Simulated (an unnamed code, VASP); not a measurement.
# One calculation of P, two programs

Contents of POSCAR:

```
P
1.0
    3.4479141060      0.0000000000      0.0000000000
    0.0000000000     36.5998825395      0.0000000000
    0.0000000000      0.0000000000      4.4004804745
P
4
Direct
    0.0000000000      0.9702614300      0.5921507200
    0.0000000000      0.0297385700      0.4078492800
    0.5000000000      0.0297385700      0.0921507200
    0.5000000000      0.9702614300      0.9078492800
```

INCAR.step1

```
SYSTEM = P
PREC = Accurate ; ENCUT = 520
ISMEAR = 0 ; SIGMA = 0.05
LREAL = .FALSE. ; LASPH = .TRUE.
NELM = 80 ; NBANDS = 18
GGA = PE ; ALGO = Normal
EDIFF = 1E-4 ; LWAVE = .TRUE.
LCHARG = .FALSE.
```

Contents of INCAR.step2:

```
SYSTEM = P
PREC = Accurate ; ENCUT = 520
EDIFF = 1E-6 ; ISMEAR = 0
SIGMA = 0.05 ; LREAL = .FALSE.
LASPH = .TRUE. ; NELM = 80
ALGO = Normal ; ISIF = 2
LWAVE = .FALSE. ; LCHARG = .FALSE.
METAGGA = R2SCAN ; LMIXTAU = .TRUE.
NBANDS = 18 ; ISTART = 1
```

Contents of KPOINTS:

```
Automatic mesh
0
G
  8 1 6
  0 0 0
```

Input for the unnamed code:

```yaml
crystal:
  lattice:
    - [3.447914106, 0.0, 0.0]
    - [0.0, 36.5998825395, 0.0]
    - [0.0, 0.0, 4.4004804745]
  atoms:
    - { symbol: P, position: [0.0, 0.97026143, 0.59215072] }
    - { symbol: P, position: [0.0, 0.02973857, 0.40784928] }
    - { symbol: P, position: [0.5, 0.02973857, 0.09215072] }
    - { symbol: P, position: [0.5, 0.97026143, 0.90784928] }
basis:
  ecutwfc: 500
kpoints:
  mp_grid: { grid: [8, 1, 6] }
hamiltonian:
  xc: r2scan
scf:
  occupations: { method: gaussian, width: 0.05 }
output:
  forces: true
  stress: true
  eigenvalues: true
```

Change from the starting cell: strain +0.050 along x and y, -0.050 along z, atoms carried along.

Alike in both runs: task single point; functional r2SCAN; k mesh 8 × 1 × 6; occupations gaussian, width 0.05 eV; no spin polarisation.

|  | VASP | unnamed code |
| --- | --- | --- |
| version | VASP 6.6.1 | unnamed code |
| potentials or method | VASP PAW PBE potentials, release 64 (P) | scalar-relativistic, plane waves, PAW |
| plane-wave cutoff (eV) | 520 | 500 |
| valence electrons in the cell | 20 | 20 |

```tsv
	VASP	unnamed code	unnamed code less VASP
gap on the k mesh at the Fermi level (eV)	0.60	0.59	-0.016
least direct gap on the mesh (eV)	0.60	0.59	-0.016
rms of the force components (eV/Å)	0.528	0.542	+0.0143
```

VASP's potentials were made for PBE, not for r2SCAN. Atom by atom the forces differ by 0.049 eV/Å (rms over components). The functional is the same, so the differences come from potentials, cutoffs and numerics.

How long it took:

|  | unnamed code | VASP |
| --- | --- | --- |
| wall time | 72 s | not given |
| run on | 1 thread | 1 core |
| processor | Intel Xeon at 2.5 GHz (Skylake/Cascade Lake) | Intel Xeon 6975P-C (Granite Rapids) |
| launch command | `dft run input.yaml --threads 1 --pin off --max-ram 2560MiB --backend cpu --events-out ev --progress --plain --runs-dir out` | `mpirun -np 1 vasp_std > vasp.out` |

Each run was timed once on a shared host, so it is rough. A run may also have computed things that aren't shown. The unnamed code was a development build. These times show the scale of the cost.
